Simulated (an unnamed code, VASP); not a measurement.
One calculation of TiSeF2, two programs

```
CELL_PARAMETERS angstrom
-3.92078 0.00000 0.00000
0.00000 0.00000 -4.93637
0.00000 -7.84156 0.00000
ATOMIC_POSITIONS crystal
Ti 0.00000 0.00000 0.50000
Ti 0.00000 0.00000 0.00000
Se 0.00000 0.50000 0.50000
Se 0.00000 0.50000 0.00000
F 0.50000 0.00000 0.00000
F 0.50000 0.00000 0.50000
F 0.00000 0.00000 0.75000
F 0.00000 0.00000 0.25000
```

Alike in both runs: task single point; functional PBE; k mesh 6 × 4 × 4; occupations gaussian, width 0.2 eV; no spin polarisation.

|  | VASP | unnamed code |
| --- | --- | --- |
| version | VASP 6.6.1 | unnamed code |
| potentials or method | VASP PAW PBE potentials, release 64 (Ti_sv, Se, F) | scalar-relativistic, plane waves, PAW |
| plane-wave cutoff (eV) | 520 | 420 |
| valence electrons in the cell | 64 | 84 |

|  | VASP | unnamed code | unnamed code less VASP |
| --- | --- | --- | --- |
| gap on the k mesh at the Fermi level (eV) | none | none | - |
| pressure (GPa) | 0.3 | 0.1 | -0.20 |
| traceless stress, the component that is largest in VASP (GPa) | 0.26 | 0.46 | +0.197 |

A gap of «none» marks a metal or a gap that the smearing closes. VASP's potentials hold 64 valence electrons a cell and the unnamed code's 84, so a difference there can come from the potentials and not from the codes.

Cost of the runs:

- unnamed code: 15 s of wall time on 1 thread of an Intel Xeon Platinum 8488C (Sapphire Rapids), started by `dft run input.yaml --threads 1 --pin off --max-ram 2560MiB --backend cpu --events-out ev --progress --plain --runs-dir out`.

Each time is that of a single run on a shared host, so it is rough. A run may also have computed things that aren't shown. The unnamed code was a development build.
